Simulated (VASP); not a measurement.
Set up this calculation in VASP 6.6.1, as the native input.

```yaml
Task: relaxation of cell and atoms
Functional: PBE
Potentials_or_basis: VASP PAW PBE potentials, release 64 (Ga_d, Hg, S)
Cutoff: 600 eV
k_mesh: 6 × 6 × 2
Occupations: gaussian, width 0.2 eV
Spin: no spin polarisation
Dipole_correction: no
Further_INCAR_settings: ALGO = Normal; EDIFF = 1e-06; IBRION = 2; EDIFFG = -0.025; NSW = 80; ISIF = 3
```

The structure of GaHgS lies in POSCAR:

```
GaHgS
1.0
    3.5575607265     -0.0290761441      0.0614332105
   -0.0290761441      3.4836891614     -0.0095547309
    0.2032315413     -0.0316086798     11.8282812280
Ga Hg S
2 2 2
Direct
    0.4489172745      0.4820534123     -0.0062031676
    0.5020505737      0.5116149393      0.5033337419
    0.4727677240      0.4437524441      0.2532548194
    0.4956572044      0.5252267157      0.7553484147
    0.0452118994     -0.0021469198     -0.0132552152
    0.0353953240      0.0394994084      0.5075214068
```

One way to write it, as run:

INCAR

```
SYSTEM = GaHgS
  PREC = Accurate
  ENCUT = 600
  EDIFF = 1E-6
  ISMEAR = 0
  SIGMA = 0.2
  LREAL = .False.
  LASPH = .True.
  NELM = 60
  ALGO = Normal
  ISIF = 3
  LWAVE = .False.
  LCHARG = .False.
  GGA = PE
  IBRION = 2
  NSW = 80
  EDIFFG = -0.025
```

KPOINTS

```
Automatic mesh
0
Gamma
  6 6 2
  0 0 0
```

Potentials or basis: VASP PAW PBE potentials, release 64 (Ga_d, Hg, S).

Command:

```bash
$ cat potpaw_PBE.64/Ga_d/POTCAR potpaw_PBE.64/Hg/POTCAR potpaw_PBE.64/S/POTCAR > POTCAR
$ mpirun -np 1 vasp_std > vasp.out
```

It gave:

| Property | Result |
| --- | --- |
| Relaxed volume | 24.73 Å³/atom |
| Relaxed cell | a = 3.545 Å, b = 3.549 Å, c = 11.796 Å, α = 90.02°, β = 89.90°, γ = 90.12° |
| Space group after relaxing (to 0.1 Å) | Cmcm (No. 63) |
| Energy gained by relaxing | 58.7 meV/atom |
| Ionic steps | 26 |
| Pressure after relaxing | 0.0 GPa |
| Largest force after relaxing | 0.019 eV/Å |
| Band gap on the k mesh | zero (bands 31 and 32 overlap by 2.70 eV) |

Caveat: spin-orbit coupling is left out, which moves the levels of the heavy elements.

It took 56 min on 1 thread of Oxide Virtual Turin-like Processor, on a shared host, peak memory 0.42 GiB.
